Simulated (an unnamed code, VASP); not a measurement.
Al2O3: VASP beside the unnamed code

```
CELL_PARAMETERS angstrom
2.84364 -0.00682 -0.00092
-1.42771 2.46834 0.00070
-0.00298 0.00090 9.26034
ATOMIC_POSITIONS crystal
Al 0.01763 0.02295 0.14742
Al 0.00167 0.99526 0.85183
O 0.34875 0.68807 0.21857
O 0.66960 0.34114 0.99970
O 0.33388 0.66297 0.78065
```

Alike in both runs: task single point; functional LDA; k mesh 3 × 3 × 1; no spin polarisation.

```csv
,VASP,unnamed code
version,VASP 6.6.1,unnamed code
potentials or method,"VASP PAW LDA potentials, release 64 (Al, O), cutoff 520 eV","plane waves, PAW"
occupations,"gaussian, width 0.01 eV",fixed
valence electrons in the cell,24,24
```

```tsv
	VASP	unnamed code	unnamed code less VASP
pressure (GPa)	0.7	0.0	-0.73
traceless stress, the component that is largest in VASP (GPa)	-0.54	0.05	+0.584
rms of the force components (eV/Å)	0.014	0.007	-0.0075
```

LDA's correlation is that of Perdew and Zunger in VASP and of Perdew and Wang (1992) in the unnamed code. Atom by atom the forces differ by 0.014 eV/Å (rms over components). The unnamed code's warnings: stress scf threshold loose.

The k mesh is coarse, so the values compare programs but aren't converged.
